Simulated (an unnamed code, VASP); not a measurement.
## AlRu in VASP and in the unnamed code

POSCAR

```
AlRu
1.0
    2.9916000000      0.0000000000      0.0000000000
    0.0000000000      2.9916000000      0.0000000000
    0.0000000000      0.0000000000      2.9018520000
Al Ru
1 1
Direct
    0.0000000000      0.0000000000      0.0000000000
    0.5000000000      0.5000000000      0.5000000000
```

Contents of INCAR.step1:

```
SYSTEM = AlRu
PREC = Accurate
ENCUT = 520
ISMEAR = 0
SIGMA = 0.15
LREAL = .FALSE.
LASPH = .TRUE.
NELM = 100
NBANDS = 16
GGA = PE
ALGO = Normal
EDIFF = 1E-4
LWAVE = .TRUE.
LCHARG = .FALSE.
```

Contents of INCAR.step2:

```
SYSTEM = AlRu
PREC = Accurate
ENCUT = 520
EDIFF = 1E-6
ISMEAR = 0
SIGMA = 0.15
LREAL = .FALSE.
LASPH = .TRUE.
NELM = 100
ALGO = Normal
ISIF = 2
LWAVE = .FALSE.
LCHARG = .FALSE.
METAGGA = R2SCAN
LMIXTAU = .TRUE.
NBANDS = 16
ISTART = 1
```

KPOINTS

```
Automatic mesh
0
G
  16 16 16
  0 0 0
```

Input for the unnamed code:

```yaml
crystal:
  lattice:
    - [2.9916, 0.0, 0.0]
    - [0.0, 2.9916, 0.0]
    - [0.0, 0.0, 2.901852]
  atoms:
    - { symbol: Al, position: [0.0, 0.0, 0.0] }
    - { symbol: Ru, position: [0.5, 0.5, 0.5] }
basis:
  ecutwfc: 500
kpoints:
  mp_grid: { grid: [16, 16, 16] }
hamiltonian:
  xc: r2scan
scf:
  occupations: { method: gaussian, width: 0.15 }
output:
  forces: true
  stress: true
  eigenvalues: true
```

Change from the starting cell: strain +0.000 along x and y, -0.030 along z, atoms carried along.

Alike in both runs: task single point; functional r2SCAN; k mesh 16 × 16 × 16; occupations gaussian, width 0.15 eV; no spin polarisation.

|  | VASP | unnamed code |
| --- | --- | --- |
| version | VASP 6.6.1 | unnamed code |
| potentials or method | VASP PAW PBE potentials, release 64 (Al, Ru_pv) | scalar-relativistic, plane waves, PAW |
| plane-wave cutoff (eV) | 520 | 500 |
| valence electrons in the cell | 17 | 19 |

The unnamed code gave:

```
gap on the k mesh at the Fermi level (eV)                     : none
pressure (GPa)                                                : 5.1
traceless stress, the component that is largest in VASP (GPa) : 4.18
```

Task: Estimate VASP's values.

Result: gap on the k mesh at the Fermi level (eV): none; pressure (GPa): 5.3; traceless stress, the component that is largest in VASP (GPa): 4.19.

VASP's potentials were made for PBE, not for r2SCAN. A gap of «none» marks a metal or a gap that the smearing closes. VASP's potentials hold 17 valence electrons a cell and the unnamed code's 19, so a difference there can come from the potentials and not from the codes.

How long it took:

- unnamed code: 20 s of wall time on 1 thread (processor not recorded), started by `dft run input.yaml --threads 1 --pin off --max-ram 1228MiB --backend cpu --events-out ev --progress --plain --runs-dir out`.

Each time is that of a single run on a shared host, so it is rough. A run may also have computed things that aren't shown. The unnamed code was a development build. These times show the scale of the cost.
